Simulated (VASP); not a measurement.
Wanted: the native input for a VASP 6.6.1 run.

```
Task                   : single point
Functional             : PBE
Potentials or basis    : VASP PAW PBE potentials, release 64 (Sc_sv, Sn_d, S)
Cutoff                 : 520 eV
k mesh                 : 6 × 4 × 4
Occupations            : gaussian, width 0.2 eV
Spin                   : no spin polarisation
Dipole correction      : no
Further INCAR settings : ALGO = Normal; EDIFF = 1e-06; NBANDS = 52
```

The structure of Sc2SnS lies in POSCAR:

```
Sc2SnS
1.0
    1.7723494261     -3.0697993125      0.0000000000
   -5.3170483783     -3.0697992548      0.0000000000
    0.0000000000      0.0000000000     -7.7491904000
Sc Sn S
4 2 2
Direct
    0.5000000000      0.8333333333      0.8060780000
    1.0000000000      0.3333333333      0.8060780000
    1.0000000000      0.6666666667      0.1939220000
    0.5000000000      0.1666666667      0.1939220000
    0.0000000000      0.0000000000      0.5000000000
    0.5000000000      0.5000000000      0.5000000000
    0.0000000000      0.0000000000      0.0000000000
    0.5000000000      0.5000000000      0.0000000000
```

The input as run:

INCAR

```
PREC = Accurate
ENCUT = 520
EDIFF = 1E-6
ISMEAR = 0
SIGMA = 0.2
LREAL = False
LASPH = True
NELM = 100
ALGO = Normal
ISIF = 2
LWAVE = False
LCHARG = False
GGA = PE
NBANDS = 52
```

KPOINTS

```
regular mesh
0
Gamma
  6 4 4
```

Potentials or basis: VASP PAW PBE potentials, release 64 (Sc_sv, Sn_d, S).

Run with:

```sh
$ cat potpaw_PBE.64/Sc_sv/POTCAR potpaw_PBE.64/Sn_d/POTCAR potpaw_PBE.64/S/POTCAR > POTCAR
$ mpirun -np 1 vasp_std > vasp.out
```

Results of the run:

```yaml
Pressure: 0.2 GPa
Largest_force: 0.053 eV/Å
Band_gap_on_the_k_mesh: zero (bands 42 and 43 overlap by 0.85 eV)
```

Caveat: spin-orbit coupling is left out, which moves the levels of the heavy elements.

Run time: 13 min on 1 thread of Intel Xeon 8259CL, on a shared host, peak memory 0.45 GiB.
